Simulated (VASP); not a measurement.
Al32O (a cell with a defect): relaxation of the atoms with PBE+D3(BJ)

The system is Al32O (a cell with a defect).

```
CELL_PARAMETERS angstrom
8.10000 0.00000 0.00000
0.00000 8.10000 0.00000
0.00000 0.00000 8.10000
ATOMIC_POSITIONS crystal
Al 0.50000 0.00000 0.00000
Al 0.75000 0.25000 0.00000
Al 0.75000 0.00000 0.25000
Al 0.00000 0.00000 0.00000
Al 0.25000 0.25000 0.00000
Al 0.50000 0.50000 0.00000
Al 0.75000 0.75000 0.00000
Al 0.25000 0.00000 0.25000
Al 0.50000 0.25000 0.25000
Al 0.75000 0.50000 0.25000
Al 0.50000 0.00000 0.50000
Al 0.75000 0.25000 0.50000
Al 0.75000 0.00000 0.75000
Al 0.00000 0.50000 0.00000
Al 0.25000 0.75000 0.00000
Al 0.00000 0.25000 0.25000
Al 0.25000 0.50000 0.25000
Al 0.50000 0.75000 0.25000
Al 0.00000 0.00000 0.50000
Al 0.25000 0.25000 0.50000
Al 0.50000 0.50000 0.50000
Al 0.75000 0.75000 0.50000
Al 0.25000 0.00000 0.75000
Al 0.50000 0.25000 0.75000
Al 0.75000 0.50000 0.75000
Al 0.00000 0.75000 0.25000
Al 0.00000 0.50000 0.50000
Al 0.25000 0.75000 0.50000
Al 0.00000 0.25000 0.75000
Al 0.25000 0.50000 0.75000
Al 0.50000 0.75000 0.75000
Al 0.00000 0.75000 0.75000
O 0.12505 0.87455 0.62133
```

* Program: VASP 6.6.1
* Task: relaxation of the atoms
* Functional: PBE
* Dispersion: D3(BJ)
* Potentials or basis: VASP PAW PBE potentials, release 64 (Al, O)
* Cutoff: 520 eV
* k mesh: 2 × 2 × 2
* Occupations: fermi-dirac, width 0.15 eV
* Spin: no spin polarisation
* Dipole correction: no
* Further INCAR settings: LREAL = Auto; ALGO = Normal; EDIFF = 1e-06; IBRION = 2; EDIFFG = -0.08; NSW = 45

The energy gained by relaxing is 29.7 meV/atom, the ionic steps are 7 and the pressure after relaxing is -2.7 GPa. The largest force after relaxing is 0.046 eV/Å and the band gap on the k mesh is zero (bands 51 and 52 overlap by 0.83 eV). The dispersion energy per atom is -0.331 eV.

Forces in eV/Å, atoms in the order of the input:
```
Al   0.002  0.037 -0.001
Al  -0.026  0.026  0.024
Al   0.005  0.038  0.002
Al  -0.014  0.014  0.012
Al   0.037  0.002 -0.001
Al   0.026 -0.027  0.024
Al  -0.001 -0.037 -0.002
Al   0.013  0.013 -0.014
Al   0.026  0.025 -0.028
Al  -0.026 -0.026 -0.028
Al   0.014  0.012 -0.016
Al   0.006 -0.007 -0.037
Al  -0.013  0.014  0.012
Al  -0.037 -0.002 -0.001
Al   0.014 -0.014  0.012
Al  -0.038 -0.005  0.002
Al   0.038  0.006  0.003
Al  -0.006 -0.038  0.004
Al   0.000  0.000 -0.003
Al   0.013  0.013 -0.016
Al  -0.007  0.007 -0.038
Al  -0.014 -0.013 -0.016
Al  -0.001 -0.002 -0.003
Al   0.003  0.003  0.038
Al  -0.002 -0.003  0.038
Al  -0.013 -0.013 -0.014
Al  -0.013 -0.014 -0.015
Al  -0.001  0.001 -0.001
Al  -0.014  0.013  0.011
Al   0.014 -0.013  0.011
Al   0.013 -0.014  0.011
Al   0.001  0.001 -0.003
O    0.001  0.003  0.034
```

The path:
```csv
step,energy change (eV),largest force (eV/Å),pressure (GPa)
1,0.0000,3.4748,-1.57
2,-0.8774,0.3631,-2.72
3,-0.8776,0.3597,-2.71
4,-0.9421,0.2058,-2.71
5,-0.9742,0.2030,-2.67
6,-0.9743,0.1886,-2.67
7,-0.9803,0.0460,-2.67
```

Final structure:
```
CELL_PARAMETERS angstrom
8.10000 0.00000 0.00000
0.00000 8.10000 0.00000
0.00000 0.00000 8.10000
ATOMIC_POSITIONS crystal
Al 0.50429 0.99927 0.00427
Al 0.74945 0.25054 0.00052
Al 0.74549 0.99926 0.24546
Al 0.99906 0.00094 0.00288
Al 0.24927 0.25429 0.00427
Al 0.50055 0.49945 0.00052
Al 0.74568 0.75073 0.00430
Al 0.25097 0.00097 0.24681
Al 0.50055 0.25055 0.24942
Al 0.74944 0.49944 0.24942
Al 0.50305 0.00097 0.49901
Al 0.74547 0.25453 0.50075
Al 0.74696 0.00093 0.75092
Al 0.00073 0.49568 0.00430
Al 0.25094 0.74906 0.00288
Al 0.00074 0.25451 0.24546
Al 0.24925 0.49545 0.24543
Al 0.50455 0.75075 0.24542
Al 0.98879 0.01121 0.48882
Al 0.25098 0.25303 0.49902
Al 0.50458 0.49542 0.50075
Al 0.74694 0.74902 0.49901
Al 0.26084 0.01083 0.76079
Al 0.50429 0.25429 0.74928
Al 0.74570 0.49569 0.74928
Al 0.99903 0.74902 0.24681
Al 0.99902 0.49693 0.49901
Al 0.26128 0.73872 0.48877
Al 0.99908 0.25302 0.75093
Al 0.25093 0.49694 0.75093
Al 0.50304 0.74907 0.75093
Al 0.98913 0.73913 0.76083
O 0.12499 0.87490 0.62413
```

Levels at points of the mesh, in eV from the Fermi level:
```tsv
k point	band 47	band 48	band 49	band 50	band 51	band 52	band 53	band 54	band 55	band 56
(0.00, 0.00, 0.00)	-0.47	-0.47	0.30	0.30	0.30	0.53	0.67	0.67	0.68	1.29
(0.50, 0.00, 0.00)	-0.49	-0.49	-0.22	-0.12	-0.12	-0.11	0.04	0.18	0.18	1.26
(0.00, 0.50, 0.00)	-0.49	-0.49	-0.22	-0.12	-0.12	-0.11	0.04	0.18	0.18	1.26
(0.00, 0.00, 0.50)	-0.49	-0.48	-0.22	-0.12	-0.12	-0.11	0.04	0.18	0.18	1.26
(0.50, 0.50, 0.00)	-0.84	-0.30	-0.17	-0.17	0.11	0.62	0.97	1.00	1.00	1.04
(0.00, 0.50, 0.50)	-0.84	-0.30	-0.17	-0.17	0.11	0.62	0.97	1.00	1.00	1.04
(0.50, 0.00, 0.50)	-0.84	-0.30	-0.17	-0.17	0.11	0.62	0.97	1.00	1.00	1.04
(0.50, 0.50, 0.50)	-0.55	-0.55	-0.54	-0.54	-0.54	-0.52	-0.52	-0.52	-0.47	-0.47
```

Wall time 6.7 min on 4 MPI ranks on Intel(R) Xeon(R) Platinum 8488C (Sapphire Rapids), on a shared host, peak memory 0.4 GiB a rank.

Caveat: the k points lie up to 0.39 Å⁻¹ apart, too coarse for converged energies and pressures of a metal; the relaxation stopped at a loose force limit of 0.08 eV/Å, so its end isn't a converged minimum.
